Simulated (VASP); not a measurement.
A run of VASP 6.6.1 is set up as follows.

INCAR

```
SYSTEM = SrTiO3
  PREC = Accurate
  ENCUT = 520
  EDIFF = 1E-6
  ISMEAR = 0
  SIGMA = 0.02
  LREAL = .False.
  LASPH = .True.
  NELM = 80
  ALGO = Normal
  ISIF = 2
  LWAVE = .False.
  LCHARG = .False.
  GGA = PE
  ISYM = 0
  NBANDS = 28
```

Contents of KPOINTS:

```
Automatic mesh
0
Gamma
  7 5 9
  0 0 0
```

File POSCAR:

```
SrTiO3
1.0
    3.8677060746      0.0000000000      0.0000000000
    0.0000000000      5.4697623860      0.0000000000
    0.0000000000     -2.7348811930      2.8428896627
Sr Ti O
1 1 3
Direct
    0.0000000000      0.0000000000      0.0000000000
    0.5000000000      0.5000000000      0.0000000000
    0.5000000000      0.0000000000      0.5000000000
    0.5000000000      0.5000000000      0.5000000000
    0.0000000000      0.5000000000      0.0000000000
```

Potentials or basis: VASP PAW PBE potentials, release 64 (Sr_sv, Ti_sv, O).

Run with:

```console
$ cat potpaw_PBE.64/Sr_sv/POTCAR potpaw_PBE.64/Ti_sv/POTCAR potpaw_PBE.64/O/POTCAR > POTCAR
$ mpirun -np 1 vasp_std > vasp.out
```

Q: Predict the pressure.

A: 3.3 GPa.

Q: What does it give for the band gap on the k mesh?

A: 1.83 eV (least direct gap 2.03 eV).

Stress tensor (GPa, compression positive):
```
 6.45  0.00  0.00
 0.00  6.17  0.00
 0.00  0.00 -2.57
```

Caveat: the stress differs along the axes, from -3 to 6 GPa. A k mesh can miss the band edges.

Timing: the PBE single point behind this (5 atoms in its input) took 5 min of wall time on one MPI rank of virtual AMD Turin. The host was shared, so the time is rough.
